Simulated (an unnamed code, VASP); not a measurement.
Ir: VASP beside the unnamed code

```xyz
1
Lattice="0.0000 1.9353 1.9353 1.9353 0.0000 1.9353 1.9353 1.9353 0.0000" Properties=species:S:1:pos:R:3 pbc="T T T"
Ir    0.0000    0.0000    0.0000
```

Alike in both runs: functional PBE; k mesh 18 × 18 × 18; occupations gaussian, width 0.1 eV; no spin polarisation.

The unnamed code relaxed the structure, and its values are those at the end. VASP's run is a single point on that final structure, the one shown.

```csv
,VASP,unnamed code
version,VASP 6.6.1,unnamed code
potentials or method,"VASP PAW PBE potentials, release 64 (Ir)","scalar-relativistic, plane waves, PAW"
plane-wave cutoff (eV),520,420
valence electrons in the cell,9,17
```

```tsv
	VASP	unnamed code	unnamed code less VASP
gap on the k mesh at the Fermi level (eV)	none	none	-
pressure (GPa)	0.5	0.0	-0.50
```

A gap of «none» marks a metal or a gap that the smearing closes. VASP's potentials hold 9 valence electrons a cell and the unnamed code's 17, so a difference there can come from the potentials and not from the codes.

Spin-orbit coupling is off throughout.

How long it took:

- unnamed code: 2.4 s of wall time on 4 threads of an Arm Neoverse V2, started by `dft run input.yaml --threads 4 --pin off --max-ram 10240MiB --backend cpu --events-out ev --progress --plain --runs-dir out`.

Each run was timed once on a host shared with other jobs, which can slow it. The unnamed code's time covers its whole relaxation, of 4 steps. The unnamed code was a development build.
